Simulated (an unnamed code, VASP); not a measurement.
# Cu in VASP and in the unnamed code

File INCAR:

```
SYSTEM = Cu
  ALGO = Fast
  EDIFF = 1E-6
  ENCUT = 520
  GGA = PS
  ISIF = 2
  ISMEAR = 0
  KPAR = 4
  LASPH = .TRUE.
  LCHARG = .FALSE.
  LREAL = .FALSE.
  LWAVE = .FALSE.
  NBANDS = 54
  NELM = 100
  PREC = Accurate
  SIGMA = 0.1
```

KPOINTS

```
k-points
0
G
  30 30 6
  0 0 0
```

POSCAR

```
Cu
1.0
    2.5196362929      0.0000000000      0.0000000000
   -1.2598181465      2.1820690380      0.0000000000
    0.0000000000      0.0000000000     16.4758000500
Cu
8
Direct
    0.0000000000      0.0000000000      0.0000000000
    0.3333333333      0.6666666667      0.1249372266
    0.6666666667      0.3333333333      0.2497623893
    0.3333333333      0.6666666667      0.3749526985
    0.6666666667      0.3333333333      0.5000000000
    0.3333333333      0.6666666667      0.6250473015
    0.6666666667      0.3333333333      0.7502376107
    0.3333333333      0.6666666667      0.8750627734
```

Input for the unnamed code:

```yaml
crystal:
  lattice:
    - [2.5196362929, 0.0, 0.0]
    - [-1.2598181465, 2.182069038, 0.0]
    - [0.0, 0.0, 16.47580005]
  atoms:
    - { symbol: Cu, position: [0.0, 0.0, 0.0] }
    - { symbol: Cu, position: [0.3333333333, 0.6666666667, 0.1249372266] }
    - { symbol: Cu, position: [0.6666666667, 0.3333333333, 0.2497623893] }
    - { symbol: Cu, position: [0.3333333333, 0.6666666667, 0.3749526985] }
    - { symbol: Cu, position: [0.6666666667, 0.3333333333, 0.5] }
    - { symbol: Cu, position: [0.3333333333, 0.6666666667, 0.6250473015] }
    - { symbol: Cu, position: [0.6666666667, 0.3333333333, 0.7502376107] }
    - { symbol: Cu, position: [0.3333333333, 0.6666666667, 0.8750627734] }
basis:
  ecutwfc: 420
kpoints:
  mp_grid: { grid: [30, 30, 6] }
hamiltonian:
  xc: pbesol
scf:
  occupations: { method: gaussian, width: 0.1 }
output:
  forces: true
  stress: true
  eigenvalues: true
```

Alike in both runs: task single point; functional PBEsol; k mesh 30 × 30 × 6; occupations gaussian, width 0.1 eV; no spin polarisation.

|  | VASP | unnamed code |
| --- | --- | --- |
| version | VASP 6.6.1 | unnamed code |
| potentials or method | VASP PAW PBE potentials, release 64 (Cu) | scalar-relativistic, plane waves, PAW |
| plane-wave cutoff (eV) | 520 | 420 |
| valence electrons in the cell | 88 | 152 |

VASP gave:

- gap on the k mesh at the Fermi level (eV): none
- pressure (GPa): 0.4
- traceless stress, the component that is largest in VASP (GPa): 0.33

Question: Which values does the unnamed code return?

Answer: gap on the k mesh at the Fermi level (eV): none; pressure (GPa): -0.1; traceless stress, the component that is largest in VASP (GPa): 0.33.

VASP's potentials were made for PBE, not for PBEsol. A gap of «none» marks a metal or a gap that the smearing closes. VASP's potentials hold 88 valence electrons a cell and the unnamed code's 152, so a difference there can come from the potentials and not from the codes.

Run times:

|  | VASP | unnamed code |
| --- | --- | --- |
| wall time | not given | 95 s |
| run on | 4 cores (one MPI rank each) | 4 threads |
| processor | virtual AMD Turin | Intel Xeon Platinum 8259CL (Skylake/Cascade Lake) |
| launch command | `mpirun -np 4 vasp_std > vasp.out` | `dft run input.yaml --threads 4 --pin off --max-ram 12288MiB --backend cpu --events-out ev --progress --plain --runs-dir out` |

Each time is that of a single run on a shared host, so it is rough. A time includes anything else that the run computed. The unnamed code was a development build. These times show the scale of the cost.
